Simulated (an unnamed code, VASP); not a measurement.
# Two plane-wave programs on ScSi3

The input INCAR:

```
SYSTEM = ScSi3
ALGO     = Normal         ! electronic algorithm
EDIFF    = 1E-7           ! SCF threshold, eV
ENCUT    = 520            ! plane-wave cutoff, eV
GGA      = PE             ! functional
ISIF     = 2              ! what is computed and relaxed
ISMEAR   = 0              ! smearing method
LASPH    = .TRUE.         ! aspherical terms in the spheres
LCHARG   = .FALSE.        ! write CHGCAR
LREAL    = .FALSE.        ! projectors in reciprocal space
LWAVE    = .FALSE.        ! write WAVECAR
NBANDS   = 20             ! bands
NELM     = 100            ! most SCF steps
PREC     = Accurate       ! precision mode
SIGMA    = 0.05           ! smearing width, eV
```

File KPOINTS:

```
k-points
0
G
  8 8 8
  0 0 0
```

POSCAR

```
ScSi3
1.0
    3.9655533451      0.0000000000      0.0000000000
    0.0000000000      3.9655533451      0.0000000000
    0.0000000000      0.0000000000      3.9655533451
Sc Si
1 3
Direct
    0.0000000000      0.0000000000      0.0000000000
    0.0000000000      0.5000000000      0.5000000000
    0.5000000000      0.5050434323      0.0000000000
    0.5000000000      0.0000000000      0.5000000000
```

Input for the unnamed code:

```yaml
crystal:
  lattice:
    - [3.9655533451, 0.0, 0.0]
    - [0.0, 3.9655533451, 0.0]
    - [0.0, 0.0, 3.9655533451]
  atoms:
    - { symbol: Sc, position: [0.0, 0.0, 0.0] }
    - { symbol: Si, position: [0.0, 0.5, 0.5] }
    - { symbol: Si, position: [0.5, 0.5050434323, 0.0] }
    - { symbol: Si, position: [0.5, 0.0, 0.5] }
basis:
  ecutwfc: 420
  ecutrho_ratio: 4
kpoints:
  mp_grid: { grid: [8, 8, 8] }
hamiltonian:
  xc: pbe
scf:
  occupations: { method: gaussian, width: 0.05 }
output:
  forces: true
  stress: true
  eigenvalues: true
  write_density: true
  write_potential: true
  elf: true
  volumetric_format: npy
```

Alike in both runs: task single point; functional PBE; k mesh 8 × 8 × 8; occupations gaussian, width 0.05 eV; no spin polarisation.

|  | VASP | unnamed code |
| --- | --- | --- |
| version | VASP 6.6.1 | unnamed code |
| potentials or method | VASP PAW PBE potentials, release 64 (Sc_sv, Si), cutoff 520 eV | scalar-relativistic, plane waves, PAW |
| valence electrons in the cell | 23 | 23 |

The unnamed code gave:

- gap on the k mesh at the Fermi level (eV): none
- pressure (GPa): 0.0
- rms of the force components (eV/Å): 0.045

What did VASP give for the same quantities?

gap on the k mesh at the Fermi level (eV): none; pressure (GPa): 0.2; rms of the force components (eV/Å): 0.045.

Atom by atom the forces differ by 0.000 eV/Å (rms over components). A gap of «none» marks a metal or a gap that the smearing closes.

Cost of the runs:

- unnamed code: 11 s of wall time on 2 threads of an Arm Neoverse V1, started by `dft run input.yaml --threads 2 --pin off --max-ram 2662MiB --backend cpu --events-out ev --progress --plain --runs-dir out`.

Each time is that of a single run on a shared host, so it is rough. A run may also have computed things that aren't shown. The unnamed code was a development build. These times show the scale of the cost.
